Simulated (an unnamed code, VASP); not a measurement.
# Two plane-wave programs on CsSe

INCAR

```
ALGO = Fast ; EDIFF = 1E-6
EDIFFG = -0.04 ; ENCUT = 600
GGA = PE ; IBRION = 2
ISIF = 3 ; ISMEAR = 0
LASPH = T ; LCHARG = F
LREAL = F ; LWAVE = F
NELM = 80 ; NSW = 90
PREC = Accurate ; SIGMA = 0.1
```

Contents of KPOINTS:

```
k-points
0
Gamma
  4 4 4
```

POSCAR

```
CsSe
1.0
    0.0000000000      3.3125112390      3.3125112390
    3.3125112390      0.0000000000      3.3125112390
    3.3125112390      3.3125112390      0.0000000000
Cs Se
1 1
Direct
    0.0000000000      0.0000000000      0.0000000000
    0.5000000000      0.5000000000      0.5000000000
```

Input for the unnamed code:

```yaml
crystal:
  lattice:
    - [0.0, 3.312511239, 3.312511239]
    - [3.312511239, 0.0, 3.312511239]
    - [3.312511239, 3.312511239, 0.0]
  atoms:
    - { symbol: Cs, position: [0.0, 0.0, 0.0] }
    - { symbol: Se, position: [0.5, 0.5, 0.5] }
basis:
  ecutwfc: 420
kpoints:
  mp_grid: { grid: [4, 4, 4] }
hamiltonian:
  xc: pbe
scf:
  occupations: { method: gaussian, width: 0.1 }
  lower_state_search: "off"
output:
  forces: true
  stress: true
  eigenvalues: true
relax:
  adjacent_minimum: "off"
  f_tol: 0.04
  max_steps: 70
  cell: { stress_tol: 0.4 }
```

Alike in both runs: task relaxation of cell and atoms; functional PBE; k mesh 4 × 4 × 4; occupations gaussian, width 0.1 eV; no spin polarisation.

```csv
,VASP,unnamed code
version,VASP 6.6.1,unnamed code
potentials or method,"VASP PAW PBE potentials, release 64 (Cs_sv, Se)","scalar-relativistic, plane waves, PAW"
plane-wave cutoff (eV),600,420
valence electrons in the cell,15,25
```

```tsv
	VASP	unnamed code	unnamed code less VASP
gap on the k mesh at the Fermi level, each at its own relaxed structure (eV)	none	none	-
relaxed volume (Å³/atom)	49.45	48.06	-1.385
relaxed length of the cell vector where the two differ most in proportion (Å)	5.191	5.142	-0.0489
```

A gap of «none» marks a metal or a gap that the smearing closes. VASP's potentials hold 15 valence electrons a cell and the unnamed code's 25, so a difference there can come from the potentials and not from the codes.

The k mesh is coarse, so the values compare programs but aren't converged. Neither program's run includes spin-orbit coupling. Noted on VASP's run: the volume moved by over 15 %.

How long it took:

|  | unnamed code | VASP |
| --- | --- | --- |
| wall time | 6.5 s | not given |
| run on | 1 thread | 1 core |
| processor | Arm Neoverse V1 | virtual AMD Turin |
| launch command | `dft run input.yaml --threads 1 --pin off --max-ram 2560MiB --backend cpu --events-out ev --progress --plain --runs-dir out` | `mpirun -np 1 vasp_std > vasp.out` |

Each run was timed once on a host shared with other jobs, which can slow it. The unnamed code's time covers its whole relaxation, of 5 steps. The unnamed code was a development build. These times show the scale of the cost.
